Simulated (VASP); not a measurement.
## ZnCdO2: single point with r2SCAN

ZnCdO2:

```
Zn Cd O
1.0
     3.44643    0.00000    0.00000
    -1.72322    2.98470    0.00000
     0.00000    0.00000    5.70527
Zn Cd O
1 1 2
Direct
  0.00000 0.00000 0.99694
  0.66667 0.33333 0.49044
  0.66667 0.33333 0.09799
  0.00000 0.00000 0.65063
```

```
Program             : VASP 6.6.1
Task                : single point
Functional          : r2SCAN
Potentials or basis : VASP PAW PBE potentials, release 64 (Zn, Cd, O)
Cutoff              : 660 eV
k mesh              : 6 × 6 × 3
Occupations         : gaussian, width 0.01 eV
Spin                : no spin polarisation
```

```yaml
Pressure: -5.0 GPa
Largest_force: 0.169 eV/Å
Band_gap_on_the_k_mesh: 0.38 eV
```

Forces in eV/Å, atoms in the order of the input:
```
Zn   0.000  0.000 -0.169
Cd   0.000  0.000  0.085
O    0.000  0.000  0.018
O    0.000  0.000  0.066
```

Stress tensor (GPa, compression positive):
```
-4.79  0.00  0.00
 0.00 -4.79  0.00
 0.00  0.00 -5.51
```

Levels at points of the mesh, in eV from the valence-band top:
```
           k point  band 14  band 15  band 16  band 17  band 18  band 19  band 20  band 21  band 22  band 23
(0.00, 0.00, 0.00)    -0.78    -0.78    -0.17     0.00     0.00     0.38     5.03     7.52    12.81    12.81
(0.50, 0.00, 0.00)    -2.99    -2.47    -1.95    -1.19    -0.59     5.17     6.18     7.50     8.67    10.33
```

Wall time 2.4 min on 1 thread of Intel Xeon 8481C, on a shared host, peak memory 0.23 GiB.

Caveat: the cell stands under tension; semilocal functionals underestimate gaps, and a narrow one can read as zero; the PAW data sets were made with another functional, which shifts forces and pressure a little.
